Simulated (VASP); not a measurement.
Wanted: the native input for a VASP 6.6.1 run.

| Item | Value |
| --- | --- |
| Task | single point |
| Functional | PBE |
| Dispersion | D3(BJ) |
| Potentials or basis | VASP PAW PBE potentials, release 64 (H, C) |
| Cutoff | 520 eV |
| k mesh | 1 × 1 × 1 |
| Occupations | gaussian, width 0.005 eV |
| Spin | no spin polarisation |
| Dipole correction | no |
| Further INCAR settings | ALGO = Normal; EDIFF = 1e-06; NBANDS = 12; ISYM = 0; NELMDL = -8 |

The structure of H4C lies in POSCAR:

```
H4C
1.0
   15.0000000000      0.0000000000      0.0000000000
    0.0000000000     15.5000000000      0.0000000000
    0.0000000000      0.0000000000     16.0000000000
H C
4 1
Direct
    0.5002240312      0.5009267952      0.4315301459
    0.4310841781      0.4991192193      0.5226051405
    0.5348798932      0.4423049950      0.5222086006
    0.5338122456      0.5576588363      0.5236728332
    0.4999996519      0.4999901541      0.4999832799
```

The input as run:

INCAR

```
SYSTEM = H4C
  PREC = Accurate
  ENCUT = 520
  EDIFF = 1E-6
  ISMEAR = 0
  SIGMA = 0.005
  LREAL = .False.
  LASPH = .True.
  NELM = 120
  ALGO = Normal
  ISIF = 2
  LWAVE = .False.
  LCHARG = .True.
  GGA = PE
  IVDW = 12
  LELF = .True.
  LVHAR = .True.
  ISYM = 0
  NBANDS = 12
  GGA_COMPAT = .False.
  NELMDL = -8
```

KPOINTS

```
Automatic mesh
0
Gamma
  1 1 1
  0 0 0
```

Potentials or basis: VASP PAW PBE potentials, release 64 (H, C).

Launch:

```bash
$ cat potpaw_PBE.64/H/POTCAR potpaw_PBE.64/C/POTCAR > POTCAR
$ mpirun -np 1 vasp_gam > vasp.out
```

Results of the run:

```json
{"Largest force": "0.020 eV/Å", "Gap between the frontier levels": "8.97 eV", "Dispersion energy per atom": "-0.006 eV"}
```

Wall time 11 min on 1 thread of Intel Xeon 8481C (shared host), peak memory 2.1 GiB.
